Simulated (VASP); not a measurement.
# BN in VASP: a series of runs

Runs on BN. Level: PBE. Tasks: single point.

All numbers are computed with VASP 6.6.1; they aren't measurements. Logs are shortened: lines on timing, memory, paths and dates and some standing lists are left out, and cuts for length are marked.

## Step 1: The cell of the first run

The cell holds a slab with vacuum, 2 atoms: a = 2.504 Å, b = 2.504 Å, c = 10.000 Å, α = 90.00°, β = 90.00°, γ = 120.00°.

## Step 2: Single point, PBE

File INCAR:

```
  ALGO = Normal
  EDIFF = 1E-6
  ENCUT = 520
  GGA = PE
  GGA_COMPAT = False
  ISIF = 2
  ISMEAR = 0
  LASPH = True
  LCHARG = True
  LELF = True
  LREAL = False
  LVHAR = True
  LWAVE = False
  NBANDS = 11
  NELM = 120
  NELMDL = -8
  PREC = Accurate
  SIGMA = 0.01
```

File KPOINTS:

```
k-points
0
Gamma
  9 9 1
```

File POSCAR:

```
BN
1.0
    2.5040000000      0.0000000000      0.0000000000
   -1.2520000000      2.1685276111      0.0000000000
    0.0000000000      0.0000000000     10.0000000000
B N
1 1
Direct
    0.3333333333      0.6666666667      0.5000000000
    0.6666666667      0.3333333333      0.5000000000
```

Potentials or basis: VASP PAW PBE potentials, release 64 (B, N).

Run with:

```bash
$ cat potpaw_PBE.64/B/POTCAR potpaw_PBE.64/N/POTCAR > POTCAR
$ mpirun -np 1 vasp_std > vasp.out
```

OUTCAR:

```text
EDIFF = 1E-6
   ENCUT = 520
   GGA = PE
   ISIF = 2
   ISMEAR = 0
   LASPH = True
   LREAL = False
   NELM = 120
   NELMDL = -8
   PREC = Accurate

 ion  position               nearest neighbor table
   1  0.333  0.667  0.500-   2 1.45   2 1.45   2 1.45
   2  0.667  0.333  0.500-   1 1.45   1 1.45   1 1.45

  LATTYP: Found a hexagonal cell.
 ALAT       =     2.5040000000
 C/A-ratio  =     3.9936102236

  Lattice vectors:

 A1 = (   2.5040000000,   0.0000000000,   0.0000000000)
 A2 = (  -1.2520000000,   2.1685276111,   0.0000000000)
 A3 = (   0.0000000000,   0.0000000000,  10.0000000000)

Analysis of symmetry for initial positions (statically):
=====================================================================
 Subroutine PRICEL returns:
 Original cell was already a primitive cell.

 Routine SETGRP: Setting up the symmetry group for a
 hexagonal supercell.

 Subroutine GETGRP returns: Found 12 space group operations
 (whereof 12 operations were pure point group operations)
 out of a pool of 24 trial point group operations.

The static configuration has the point symmetry D_3h.

Analysis of symmetry for dynamics (positions and initial velocities):
=====================================================================
 Subroutine PRICEL returns:
 Original cell was already a primitive cell.

 Routine SETGRP: Setting up the symmetry group for a
 hexagonal supercell.

 Subroutine GETGRP returns: Found 12 space group operations
 (whereof 12 operations were pure point group operations)
 out of a pool of 24 trial point group operations.

The dynamic configuration has the point symmetry D_3h.

 Subroutine INISYM returns: Found 12 space group operations
 (whereof 12 operations are pure point group operations),
 and found     1 'primitive' translations

----------------------------------------------------------------------------------------

                                     Primitive cell

  volume of cell :      54.2999

  direct lattice vectors                    reciprocal lattice vectors
     2.504000000  0.000000000  0.000000000     0.399361022  0.230571194  0.000000000
    -1.252000000  2.168527611  0.000000000     0.000000000  0.461142388  0.000000000
     0.000000000  0.000000000 10.000000000     0.000000000  0.000000000  0.100000000

  length of vectors
     2.504000000  2.504000000 10.000000000     0.461142388  0.461142388  0.100000000

  position of ions in fractional coordinates (direct lattice)
     0.333333333  0.666666667  0.500000000
     0.666666667  0.333333333  0.500000000

  ion indices of the primitive-cell ions
   primitive index   ion index
                 1           1
                 2           2

----------------------------------------------------------------------------------------

 KPOINTS: k-points

Automatic generation of k-mesh.
 Grid dimensions read from file:
 generate k-points for:    9    9    1

 Generating k-lattice:

  Cartesian coordinates                     Fractional coordinates (reciprocal lattice)
     0.044373447  0.025619022  0.000000000     0.111111111  0.000000000  0.000000000
     0.000000000  0.051238043  0.000000000     0.000000000  0.111111111  0.000000000
     0.000000000  0.000000000  0.100000000     0.000000000  0.000000000  1.000000000

  Length of vectors
     0.051238043  0.051238043  0.100000000

  Shift w.r.t. Gamma in fractional coordinates (k-lattice)
     0.000000000  0.000000000  0.000000000

 Subroutine IBZKPT returns following result:
 ===========================================

 Found     12 irreducible k-points:

 Following reciprocal coordinates:
            Coordinates               Weight
  0.000000  0.000000  0.000000      1.000000
  0.111111  0.000000  0.000000      6.000000
  0.222222  0.000000  0.000000      6.000000
  0.333333  0.000000  0.000000      6.000000
  0.444444  0.000000  0.000000      6.000000
  0.111111  0.111111  0.000000      6.000000
  0.222222  0.111111  0.000000     12.000000
  0.333333  0.111111  0.000000     12.000000
  0.444444  0.111111  0.000000      6.000000
  0.222222  0.222222  0.000000      6.000000
  0.333333  0.222222  0.000000     12.000000
  0.333333  0.333333  0.000000      2.000000
   k-points           NKPTS =     12   k-points in BZ     NKDIM =     12   number of bands    NBANDS=     11
   number of dos      NEDOS =    301   number of ions     NIONS =      2
   total plane-waves  NPLWV =  32000
   dimension x,y,z NGX =    20 NGY =   20 NGZ =   80
   dimension x,y,z NGXF=    40 NGYF=   40 NGZF=  160
   ions per type =               1   1
   NGX,Y,Z   is equivalent  to a cutoff of  13.28, 13.28, 13.30 a.u.
   NGXF,Y,Z  is equivalent  to a cutoff of  26.56, 26.56, 26.60 a.u.
 SYSTEM =  unknown system
   PREC   = accura    normal or accurate (medium, high low for compatibility)
   ISTART =      0    job   : 0-new  1-cont  2-samecut
   ICHARG =      2    charge: 1-file 2-atom 10-const
   ISPIN  =      1    spin polarized calculation?
   LNONCOLLINEAR =      F non collinear calculations
   LSORBIT =      F    spin-orbit coupling
   LASPH  =      T    aspherical Exc in radial PAW
   ENCUT  =  520.0 eV  38.22 Ry    6.18 a.u.   4.66  4.66 18.59*2*pi/ulx,y,z
   NELM   =    120;   NELMIN=  2; NELMDL= -8     # of ELM steps
   EDIFF  = 0.1E-05   stopping-criterion for ELM
   LREAL  =      F    real-space projection
   EDIFFG = 0.1E-04   stopping-criterion for IOM
   NSW    =      0    number of steps for IOM
   IBRION =     -1    ionic relax: 0-MD 1-quasi-New 2-CG
   NFREE  =      0    steps in history (QN), initial steepest desc. (CG)
   ISIF   =      2    stress and relaxation
   ISYM   =      2    0-nonsym 1-usesym 2-fastsym
   POTIM  = 0.5000    time-step for ionic-motion
   TEBEG  =    0.0;   TEEND  =   0.0 temperature during run
   PSTRESS=    0.0 pullay stress
   NELECT =       8.0000    total number of electrons
   NUPDOWN=      -1.0000    fix difference up-down
   EMIN   =  10.00;   EMAX   =-10.00  energy-range for DOS
   EFERMI =   0.00;   METHOD = LEGACY
   ISMEAR =     0;   SIGMA  =   0.01  broadening in eV -4-tet -1-fermi 0-gaus
   EFERMI_NEDOS =   21; number of points for ismear=-14 and -15
   IALGO  =     38    algorithm
   IMIX   =      4    mixing-type and parameters
     AMIX     =   0.40;   BMIX     =  1.00
     AMIX_MAG =   1.60;   BMIX_MAG =  1.00
  volume/ion in A,a.u.               =      27.15       183.22
  Fermi-wavevector in a.u.,A,eV,Ry     =   0.864646  1.633944 10.171891  0.747613
  Thomas-Fermi vector in A             =   1.982773
   LORBIT       =      0    0 simple, 1 ext, 2 COOP (PROOUT), +10 PAW based schemes
   GGA     = PE    functional components
   LHFCALC =     F    Hartree Fock is set to
   AEXX    =    0.0000 exact exchange contribution
   IVDW    =     0    specifies the selected vdW correction
   LEPSILON=     F    determine dielectric tensor
   LRPA    =     F    only Hartree local field effects (RPA)
 non-spin polarized calculation
 Gauss-broadening in eV      SIGMA  =   0.01
  energy-cutoff  :      520.00
  volume of cell :       54.30
 maximum number of plane-waves:      1501
 NGX is ok and might be reduce to    20
   NGX =  9   NGY =  9   NGZ = 37

 number of electron       8.0000000 magnetization

 Free energy of the ion-electron system (eV)
  ---------------------------------------------------
  ext. energy  EPLUGINS =         0.00000000
  ---------------------------------------------------
  free energy    TOTEN  =       -17.59908396 eV

  energy without entropy =      -17.59908396  energy(sigma->0) =      -17.59908396

 E-fermi :  -2.9919     XC(G=0):  -4.1607

 val. band max:       -3.1139654979   @ k =   0.3333   0.3333   0.0000
 cond. band min:       1.4450690719   @ k =   0.0000   0.0000   0.0000
 fundamental gap:      4.5590345699
 Fermi energy:        -2.9919263025

 k-point     1 :       0.0000    0.0000    0.0000
  band No.  band energies     occupation
      1     -20.7857      2.00000
      2      -8.3637      2.00000
      3      -4.4552      2.00000
      4      -4.4552      2.00000
      5       1.4451      0.00000
      6       3.0904      0.00000
      7       4.1574      0.00000
      8       8.1668      0.00000
      9       8.4771      0.00000
     10       8.4771      0.00000
     11       9.1747      0.00000

 k-point     2 :       0.1111    0.0000    0.0000
  band No.  band energies     occupation
      1     -20.5488      2.00000
      2      -8.0454      2.00000
      3      -5.4143      2.00000
      4      -4.8956      2.00000
      5       1.8491      0.00000
      6       3.4416      0.00000
      7       4.5605      0.00000
      8       8.0657      0.00000
      9       8.2792      0.00000
     10       9.5089      0.00000
     11       9.8206      0.00000

 k-point     3 :       0.2222    0.0000    0.0000
  band No.  band energies     occupation
      1     -19.8639      2.00000
      2      -7.6004      2.00000
      3      -7.1186      2.00000
      4      -5.8323      2.00000
      5       3.0079      0.00000
      6       4.3706      0.00000
      7       5.6728      0.00000
      8       7.0518      0.00000
      9       7.9724      0.00000
     10      11.3349      0.00000
     11      11.9912      0.00000

 k-point     4 :       0.3333    0.0000    0.0000
  band No.  band energies     occupation
      1     -18.8423      2.00000
      2      -9.9913      2.00000
      3      -6.6981      2.00000
      4      -5.7078      2.00000
      5       3.9501      0.00000
      6       4.8373      0.00000
      7       6.9753      0.00000
      8       6.9890      0.00000
      9       8.3031      0.00000
     10      12.3550      0.00000
     11      13.0575      0.00000

 k-point     5 :       0.4444    0.0000    0.0000
  band No.  band energies     occupation
      1     -17.8723      2.00000
      2     -11.7328      2.00000
      3      -7.1875      2.00000
      4      -4.2911      2.00000
      5       2.0391      0.00000
      6       6.5057      0.00000
      7       8.0874      0.00000
      8       9.2789      0.00000
      9      10.4710      0.00000
     10      11.2254      0.00000
     11      12.3218      0.00000

 k-point     6 :       0.1111    0.1111    0.0000
  band No.  band energies     occupation
      1     -20.0871      2.00000
      2      -7.4219      2.00000
      3      -6.8122      2.00000
      4      -5.7601      2.00000
      5       2.6339      0.00000
      6       4.0973      0.00000
      7       5.3395      0.00000
      8       7.4585      0.00000
      9       8.5862      0.00000
     10       9.9168      0.00000
     11      11.6383      0.00000

 k-point     7 :       0.2222    0.1111    0.0000
  band No.  band energies     occupation
      1     -19.2239      2.00000
      2      -8.8873      2.00000
      3      -6.8835      2.00000
      4      -6.2416      2.00000
      5       4.1598      0.00000
      6       4.6033      0.00000
      7       6.5850      0.00000
      8       6.7978      0.00000
      9       8.7396      0.00000
     10      11.5227      0.00000
     11      11.7963      0.00000

 k-point     8 :       0.3333    0.1111    0.0000
  band No.  band energies     occupation
      1     -18.1695      2.00000
      2     -10.9167      2.00000
      3      -7.6519      2.00000
      4      -4.7454      2.00000
      5       2.8728      0.00000
      6       6.3024      0.00000
      7       8.1200      0.00000
      8       8.2253      0.00000
      9       9.5816      0.00000
     10      12.5783      0.00000
     11      12.7105      0.00000

 k-point     9 :       0.4444    0.1111    0.0000
  band No.  band energies     occupation
      1     -17.5847      2.00000
      2     -11.8627      2.00000
      3      -7.9185      2.00000
      4      -3.8508      2.00000
      5       1.7192      0.00000
      6       7.5643      0.00000
      7       9.5268      0.00000
      8      10.0267      0.00000
      9      10.2938      0.00000
     10      11.4781      0.00000
     11      12.0732      0.00000

 k-point    10 :       0.2222    0.2222    0.0000
  band No.  band energies     occupation
      1     -18.2918      2.00000
      2     -10.1746      2.00000
      3      -8.3702      2.00000
      4      -4.9298      2.00000
      5       3.3758      0.00000
      6       6.0606      0.00000
      7       7.8496      0.00000
      8       8.6798      0.00000
      9      10.3800      0.00000
     10      11.7399      0.00000
     11      12.0668      0.00000

 k-point    11 :       0.3333    0.2222    0.0000
  band No.  band energies     occupation
      1     -17.4496      2.00000
      2     -11.2656      2.00000
      3      -9.2294      2.00000
      4      -3.6575      2.00000
      5       1.9592      0.00000
      6       8.5219      0.00000
      7       9.5118      0.00000
      8      10.2533      0.00000
      9      11.3940      0.00000
     10      11.7300      0.00000
     11      12.3755      0.00000

 k-point    12 :       0.3333    0.3333    0.0000
  band No.  band energies     occupation
      1     -17.1176      2.00000
      2     -11.0268      2.00000
      3     -10.2806      2.00000
      4      -3.1140      2.00000
      5       1.5734      0.00000
      6       9.2650      0.00000
      7      10.2335      0.00000
      8      11.4692      0.00000
      9      11.9369      0.00000
     10      13.2345      0.00000
     11      13.4825      0.00000

------------------------ aborting loop because EDIFF is reached ----------------------------------------

  FORCE on cell =-STRESS in cart. coord.  units (eV):
  Direction    XX          YY          ZZ          XY          YZ          ZX
  --------------------------------------------------------------------------------------
  -------------------------------------------------------------------------------------
  Total        0.4099946      0.4099946     -0.0180386      0.0000000      0.0000000      0.0000000
  in kB       12.0973272     12.0973272     -0.5322469      0.0000000      0.0000000      0.0000000
  external PRESSURE =       7.8874692 kB  Pullay stress =       0.0000000 kB

 VOLUME and BASIS-vectors are now :
 -----------------------------------------------------------------------------
  energy-cutoff  :      520.00
  volume of cell :       54.30
      direct lattice vectors                 reciprocal lattice vectors
     2.504000000  0.000000000  0.000000000     0.399361022  0.230571194  0.000000000
    -1.252000000  2.168527611  0.000000000     0.000000000  0.461142388  0.000000000
     0.000000000  0.000000000 10.000000000     0.000000000  0.000000000  0.100000000

 POSITION                                       TOTAL-FORCE (eV/Angst)
 -----------------------------------------------------------------------------------
     -0.00000      1.44569      5.00000         0.000000      0.000000      0.000000
      1.25200      0.72284      5.00000        -0.000000      0.000000      0.000000
 -----------------------------------------------------------------------------------
    total drift:                               -0.000000      0.000000      0.000000

  FREE ENERGIE OF THE ION-ELECTRON SYSTEM (eV)
  ---------------------------------------------------
  free  energy   TOTEN  =       -17.5990839590 eV

  energy  without entropy=      -17.5990839590  energy(sigma->0) =      -17.59908396
```

Wall time 12 s (1 thread of Intel Xeon 6975P-C, shared host); peak memory 0.16 GiB.

Results:

```yaml
Free_energy: -17.5991 eV
Band_gap_on_the_k_mesh: 4.56 eV, indirect (least direct gap 4.69 eV)
```

Levels at points of the mesh, in eV from the valence-band top:
```
           k point  band 1  band 2  band 3  band 4  band 5  band 6  band 7  band 8
(0.00, 0.00, 0.00)  -17.67   -5.25   -1.34   -1.34    4.56    6.20    7.27   11.28
```

[end of part 1 of 2]
